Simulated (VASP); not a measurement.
Runs of VASP 6.6.1 on Si. The structure is that of space group I4/mmm (No. 139), or close to it. The cells are those of the table. 

```tsv
cell	gap on the mesh (eV)	pressure (GPa)	largest force (eV/Å)
a = 5.180 Å, angles 98.2, 98.2, 135.5°, 4 atoms	(c)	-3.2	0.08
a = 5.012 Å, angles 98.2, 98.2, 135.5°, 4 atoms	0.31	5.2	0.05
a = 5.047 Å, angles 98.2, 98.2, 135.5°, 4 atoms	0.38	3.2	0.02
a = 5.114 Å, angles 98.2, 98.2, 135.5°, 4 atoms	(b)	(a)	0.03
a = 5.147 Å, angles 98.2, 98.2, 135.5°, 4 atoms	0.56	-1.9	0.06
```

Alike in all rows: task single point; level PBE; potentials or basis VASP PAW PBE potentials, release 64 (Si); no spin polarisation; k mesh 7 × 7 × 7; cutoff (eV) 500; smearing methfessel-paxton 0.1 eV.

Q: Estimate the missing entries.

A: (a) -0.4; (b) 0.50; (c) 0.61.

Caveats: the cell stands under pressure (at least some runs); the cell stands under tension (at least some runs).

A k mesh can miss the band edges.

Cost: 5 timed runs behind this (PBE single point; inputs of 4 atoms) needed 72 to 80 s of wall time each (median 78 s), on one MPI rank of Intel Xeon 6975P-C (Granite Rapids). Launch command: `mpirun -np 1 vasp_std > vasp.out`. The hosts were shared with other jobs.
